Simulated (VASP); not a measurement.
# Zn16CO15 (a cell with a defect) in VASP: single point with PBE

Aim: the single point of Zn16CO15 (a cell with a defect) with PBE.

Everything below comes from runs of VASP 6.6.1. Logs are shortened: lines on timing, memory, paths and dates and some standing lists are left out, and cuts for length are marked.

## Step 1: The cell of the first run

The cell holds a defect, 32 atoms: a = 6.560 Å, b = 6.560 Å, c = 10.588 Å, α = 90.00°, β = 90.00°, γ = 120.00°.

## Step 2: Single point, PBE

The input, INCAR:

```
SYSTEM = Zn16CO15
PREC = Accurate
ENCUT = 520
EDIFF = 1E-6
ISMEAR = -1
SIGMA = 0.01
LREAL = Auto
LASPH = .TRUE.
NELM = 120
ALGO = Normal
ISIF = 2
LWAVE = .FALSE.
LCHARG = .FALSE.
GGA = PE
NBANDS = 165
NELECT = 288.0
GGA_COMPAT = .FALSE.
```

The input, KPOINTS:

```
Automatic mesh
0
G
  1 1 1
  0 0 0
```

The input, POSCAR:

```
Zn16CO15
1.0
    6.5598299833      0.0000000000      0.0000000000
   -3.2799149917      5.6809794101      0.0000000000
    0.0000000000      0.0000000000     10.5880969590
Zn O C
16 15 1
Direct
    0.3294383159      0.1630839781      0.2536502924
    0.1658571055      0.3394186200     -0.0042573090
    0.3375280612      0.1676477896      0.7491258795
    0.1730437659      0.3515274708      0.4976165832
    0.3372376768      0.6653584977      0.2609318211
    0.1647095397      0.8355778997     -0.0036101490
    0.3325715363      0.6664908662      0.7340309282
    0.1672807408      0.8315072663      0.4958129668
    0.8390180803      0.1630354663      0.2544746075
    0.6646491954      0.3359263096      0.0053100542
    0.8327173825      0.1657286480      0.7488186594
    0.6661127131      0.3334048280      0.4934982352
    0.8382653109      0.6714731141      0.2535000083
    0.6608182958      0.8344195668     -0.0044151074
    0.8325406411      0.6628887407      0.7488321606
    0.6461934503      0.8250963236      0.4965832396
    0.3302692551      0.1696463539      0.4414390634
    0.1664124127      0.3295866157      0.1815465992
    0.3366197864      0.1712878284      0.9401861314
    0.1634434424      0.3259900878      0.6998136180
    0.1644449947      0.8365299180      0.1823213812
    0.3307727128      0.6693731584      0.9336185503
    0.1624632167      0.8380905911      0.6982253220
    0.8342969946      0.1642133679      0.4423481534
    0.6679623138      0.3332098604      0.1929667703
    0.8298182405      0.1706055684      0.9398853443
    0.6671362964      0.3330588315      0.6892678510
    0.8294835227      0.6693520579      0.4412774635
    0.6725525054      0.8357245451      0.1813858418
    0.8291274098      0.6639640579      0.9400270639
    0.6727908952      0.8353748066      0.6991872820
    0.3262421941      0.6707165527      0.4427877059
```

Potentials or basis: VASP PAW PBE potentials, release 64 (Zn, O, C).

Command:

```sh
cat potpaw_PBE.64/Zn/POTCAR potpaw_PBE.64/O/POTCAR potpaw_PBE.64/C/POTCAR > POTCAR
mpirun -np 1 vasp_gam > vasp.out
```

OUTCAR:

```text
SYSTEM = Zn16CO15
   PREC = Accurate
   ENCUT = 520
   EDIFF = 1E-6
   ISMEAR = -1
   LREAL = Auto
   LASPH = .TRUE.
   NELM = 120
   ISIF = 2
   GGA = PE
   NELECT = 288.0

 ion  position               nearest neighbor table
   1  0.329  0.163  0.254-  17 1.99  21 2.00  18 2.02  25 2.03
   2  0.166  0.339  0.996-  18 1.97  22 1.99  26 2.00  19 2.01
   3  0.338  0.168  0.749-  23 1.95  20 1.96  27 1.98  19 2.02
   4  0.173  0.352  0.498-  32 1.90  24 2.01  17 2.02  20 2.15
   5  0.337  0.665  0.261-  32 1.93  29 2.08  18 2.08  21 2.12
   6  0.165  0.836  0.996-  21 1.97  30 2.00  19 2.00  22 2.00
[... 24 lines left out ...]
  31  0.673  0.835  0.699-  11 1.95  15 1.96   7 1.97  16 2.15
  32  0.326  0.671  0.443-   8 1.90   4 1.90  16 1.91   5 1.93

  LATTYP: Found a hexagonal cell.
 ALAT       =     6.5598299833
 C/A-ratio  =     1.6140810030

  Lattice vectors:

 A1 = (   6.5598299833,   0.0000000000,   0.0000000000)
 A2 = (  -3.2799149917,   5.6809794101,   0.0000000000)
 A3 = (   0.0000000000,   0.0000000000,  10.5880969590)

Analysis of symmetry for initial positions (statically):
=====================================================================
 Subroutine PRICEL returns:
 Original cell was already a primitive cell.

 Routine SETGRP: Setting up the symmetry group for a
 hexagonal supercell.

 Subroutine GETGRP returns: Found  1 space group operations
 (whereof  1 operations were pure point group operations)
 out of a pool of 24 trial point group operations.

The static configuration has the point symmetry C_1 .

Analysis of symmetry for dynamics (positions and initial velocities):
=====================================================================
 Subroutine PRICEL returns:
 Original cell was already a primitive cell.

 Routine SETGRP: Setting up the symmetry group for a
 hexagonal supercell.

 Subroutine GETGRP returns: Found  1 space group operations
 (whereof  1 operations were pure point group operations)
 out of a pool of 24 trial point group operations.

The dynamic configuration has the point symmetry C_1 .

 Subroutine INISYM returns: Found  1 space group operations
 (whereof  1 operations are pure point group operations),
 and found     1 'primitive' translations

----------------------------------------------------------------------------------------

                                     Primitive cell

  volume of cell :     394.5788

  direct lattice vectors                    reciprocal lattice vectors
     6.559829983  0.000000000  0.000000000     0.152442975  0.088012993  0.000000000
    -3.279914992  5.680979410  0.000000000     0.000000000  0.176025986  0.000000000
     0.000000000  0.000000000 10.588096959     0.000000000  0.000000000  0.094445678

  length of vectors
     6.559829983  6.559829983 10.588096959     0.176025986  0.176025986  0.094445678

  position of ions in fractional coordinates (direct lattice)
     0.329438316  0.163083978  0.253650292
     0.165857106  0.339418620  0.995742691
     0.337528061  0.167647790  0.749125879
     0.173043766  0.351527471  0.497616583
     0.337237677  0.665358498  0.260931821
     0.164709540  0.835577900  0.996389851
[... 24 lines left out ...]
     0.672790895  0.835374807  0.699187282
     0.326242194  0.670716553  0.442787706

  ion indices of the primitive-cell ions
   primitive index   ion index
                 1           1
                 2           2
                 3           3
                 4           4
                 5           5
                 6           6
[... 24 lines left out ...]
                31          31
                32          32

----------------------------------------------------------------------------------------

 KPOINTS: Automatic mesh

Automatic generation of k-mesh.
 Grid dimensions read from file:
 generate k-points for:    1    1    1

 Generating k-lattice:

  Cartesian coordinates                     Fractional coordinates (reciprocal lattice)
     0.152442975  0.088012993  0.000000000     1.000000000  0.000000000  0.000000000
     0.000000000  0.176025986  0.000000000     0.000000000  1.000000000  0.000000000
     0.000000000  0.000000000  0.094445678     0.000000000  0.000000000  1.000000000

  Length of vectors
     0.176025986  0.176025986  0.094445678

  Shift w.r.t. Gamma in fractional coordinates (k-lattice)
     0.000000000  0.000000000  0.000000000

 Subroutine IBZKPT returns following result:
 ===========================================

 Found      1 irreducible k-points:

 Following reciprocal coordinates:
            Coordinates               Weight
  0.000000  0.000000  0.000000      1.000000
   k-points           NKPTS =      1   k-points in BZ     NKDIM =      1   number of bands    NBANDS=    165
   number of dos      NEDOS =    301   number of ions     NIONS =     32
   total plane-waves  NPLWV = 200000
   dimension x,y,z NGX =    50 NGY =   50 NGZ =   80
   dimension x,y,z NGXF=   100 NGYF=  100 NGZF=  160
   ions per type =              16  15   1
   NGX,Y,Z   is equivalent  to a cutoff of  12.67, 12.67, 12.56 a.u.
   NGXF,Y,Z  is equivalent  to a cutoff of  25.34, 25.34, 25.12 a.u.
 SYSTEM =  Zn16CO15
   PREC   = accura    normal or accurate (medium, high low for compatibility)
   ISTART =      0    job   : 0-new  1-cont  2-samecut
   ICHARG =      2    charge: 1-file 2-atom 10-const
   ISPIN  =      1    spin polarized calculation?
   LNONCOLLINEAR =      F non collinear calculations
   LSORBIT =      F    spin-orbit coupling
   LASPH  =      T    aspherical Exc in radial PAW
   ENCUT  =  520.0 eV  38.22 Ry    6.18 a.u.  12.20 12.20 19.69*2*pi/ulx,y,z
   NELM   =    120;   NELMIN=  2; NELMDL= -5     # of ELM steps
   EDIFF  = 0.1E-05   stopping-criterion for ELM
   LREAL  =      T    real-space projection
   EDIFFG = 0.1E-04   stopping-criterion for IOM
   NSW    =      0    number of steps for IOM
   IBRION =     -1    ionic relax: 0-MD 1-quasi-New 2-CG
   NFREE  =      0    steps in history (QN), initial steepest desc. (CG)
   ISIF   =      2    stress and relaxation
   ISYM   =      2    0-nonsym 1-usesym 2-fastsym
   POTIM  = 0.5000    time-step for ionic-motion
   TEBEG  =    0.0;   TEEND  =   0.0 temperature during run
   PSTRESS=    0.0 pullay stress
   NELECT =     288.0000    total number of electrons
   NUPDOWN=      -1.0000    fix difference up-down
   EMIN   =  10.00;   EMAX   =-10.00  energy-range for DOS
   EFERMI =   0.00;   METHOD = LEGACY
   ISMEAR =    -1;   SIGMA  =   0.01  broadening in eV -4-tet -1-fermi 0-gaus
   EFERMI_NEDOS =   21; number of points for ismear=-14 and -15
   IALGO  =     38    algorithm
   IMIX   =      4    mixing-type and parameters
     AMIX     =   0.40;   BMIX     =  1.00
     AMIX_MAG =   1.60;   BMIX_MAG =  1.00
  volume/ion in A,a.u.               =      12.33        83.21
  Fermi-wavevector in a.u.,A,eV,Ry     =   1.473990  2.785436 29.560635  2.172645
  Thomas-Fermi vector in A             =   2.588816
   LORBIT       =      0    0 simple, 1 ext, 2 COOP (PROOUT), +10 PAW based schemes
   GGA     = PE    functional components
   LHFCALC =     F    Hartree Fock is set to
   AEXX    =    0.0000 exact exchange contribution
   IVDW    =     0    specifies the selected vdW correction
   LEPSILON=     F    determine dielectric tensor
   LRPA    =     F    only Hartree local field effects (RPA)
 non-spin polarized calculation
  energy-cutoff  :      520.00
  volume of cell :      394.58
 maximum number of plane-waves:      5306
 NGX is ok and might be reduce to    50
   NGX = 25   NGY = 25   NGZ = 39

 number of electron     288.0000026 magnetization

 Free energy of the ion-electron system (eV)
  ---------------------------------------------------
  ext. energy  EPLUGINS =         0.00000000
  ---------------------------------------------------
  free energy    TOTEN  =      -129.42192468 eV

  energy without entropy =     -129.38495382  energy(sigma->0) =     -129.40343925

 E-fermi :   1.9824     XC(G=0): -10.8148

 val. band max:        1.9811338264   @ k =   0.0000   0.0000   0.0000
 cond. band min:       4.5364698107   @ k =   0.0000   0.0000   0.0000
 fundamental gap:      2.5553359843
 Fermi energy:         1.9824146086

 k-point     1 :       0.0000    0.0000    0.0000
  band No.  band energies     occupation
      1     -16.7773      2.00000
      2     -16.4401      2.00000
      3     -16.3402      2.00000
      4     -16.3371      2.00000
      5     -16.2717      2.00000
      6     -15.9986      2.00000
[... 148 lines left out ...]
    155       6.9032      0.00000
    156       6.9189      0.00000
 [bands above 156 left out]

------------------------ aborting loop because EDIFF is reached ----------------------------------------

  FORCE on cell =-STRESS in cart. coord.  units (eV):
  Direction    XX          YY          ZZ          XY          YZ          ZX
  --------------------------------------------------------------------------------------
  -------------------------------------------------------------------------------------
  Total       31.3870973     31.8674084     15.4730150      0.4504057      0.0183436     -0.0983844
  in kB      127.4465334    129.3968251     62.8277954      1.8288612      0.0744836     -0.3994873
  external PRESSURE =     106.5570513 kB  Pullay stress =       0.0000000 kB

 VOLUME and BASIS-vectors are now :
 -----------------------------------------------------------------------------
  energy-cutoff  :      520.00
  volume of cell :      394.58
      direct lattice vectors                 reciprocal lattice vectors
     6.559829983  0.000000000  0.000000000     0.152442975  0.088012993  0.000000000
    -3.279914992  5.680979410  0.000000000     0.000000000  0.176025986  0.000000000
     0.000000000  0.000000000 10.588096959     0.000000000  0.000000000  0.094445678

 POSITION                                       TOTAL-FORCE (eV/Angst)
 -----------------------------------------------------------------------------------
      1.62616      0.92648      2.68567        -0.028770      0.058249     -0.476749
     -0.02527      1.92823     10.54302         0.057482     -0.058445     -0.031902
      1.66426      0.95240      7.93182        -0.021398      0.070815      0.510022
     -0.01784      1.99702      5.26881         0.015580     -0.819880      0.860002
      0.02990      3.77989      2.76277        -0.104192      0.044254     -0.757905
     -1.66016      4.74690     10.54987         0.057334     -0.032450     -0.016334
[... 24 lines left out ...]
      1.67344      4.74575      7.40306        -0.079127     -0.074755     -0.863325
     -0.05980      3.81033      4.68828         0.057690     -0.010647     -0.193052
 -----------------------------------------------------------------------------------
    total drift:                                0.002991      0.010203     -0.002869

  FREE ENERGIE OF THE ION-ELECTRON SYSTEM (eV)
  ---------------------------------------------------
  free  energy   TOTEN  =      -129.4219246752 eV

  energy  without entropy=     -129.3849538177  energy(sigma->0) =     -129.40343925
```

Wall time 9 min (1 thread of Intel Xeon 8259CL, shared host); peak memory 0.47 GiB.

Results:

- Free energy: -129.4219 eV
- Largest force: 1.204 eV/Å

Forces on the atoms (eV/Å):
```
Zn  -0.029  0.058 -0.477
Zn   0.057 -0.058 -0.032
Zn  -0.021  0.071  0.510
Zn   0.016 -0.820  0.860
Zn  -0.104  0.044 -0.758
Zn   0.057 -0.032 -0.016
Zn  -0.069  0.043  0.776
Zn  -0.551  0.321  0.883
Zn  -0.072  0.038 -0.512
Zn   0.069 -0.040 -0.045
Zn  -0.137  0.085  0.496
Zn   0.005 -0.001  0.647
Zn  -0.081  0.002 -0.471
Zn   0.077 -0.019 -0.024
Zn  -0.068 -0.018  0.516
Zn   0.723  0.401  0.876
O   -0.081  0.010 -0.071
O    0.003  0.080  0.409
O   -0.042  0.013 -0.200
O    0.030  0.110 -0.864
O    0.138 -0.065  0.346
O   -0.033  0.022 -0.414
O    0.115 -0.080 -0.841
O    0.051 -0.027 -0.082
O    0.060 -0.044  0.442
O   -0.021  0.006 -0.192
O    0.080 -0.045 -0.841
O   -0.047  0.062 -0.073
O   -0.073 -0.058  0.415
O   -0.030  0.028 -0.207
O   -0.079 -0.075 -0.863
C    0.058 -0.011 -0.193
```

Levels at points of the mesh, in eV from the Fermi level:
| k point | band 142 | band 143 | band 144 | band 145 | band 146 | band 147 | band 148 | band 149 |
| --- | --- | --- | --- | --- | --- | --- | --- | --- |
| (0.00, 0.00, 0.00) | -0.41 | -0.01 | -0.01 | 0.00 | 2.55 | 2.66 | 3.91 | 4.16 |

Caveat: the k points lie up to 1.11 Å⁻¹ apart, too coarse for converged energies, forces and pressures; the cell carries a net charge on a neutralising background, which shifts energy and pressure; the cell is charged against a uniform background, so pressure and absolute levels hang on convention.
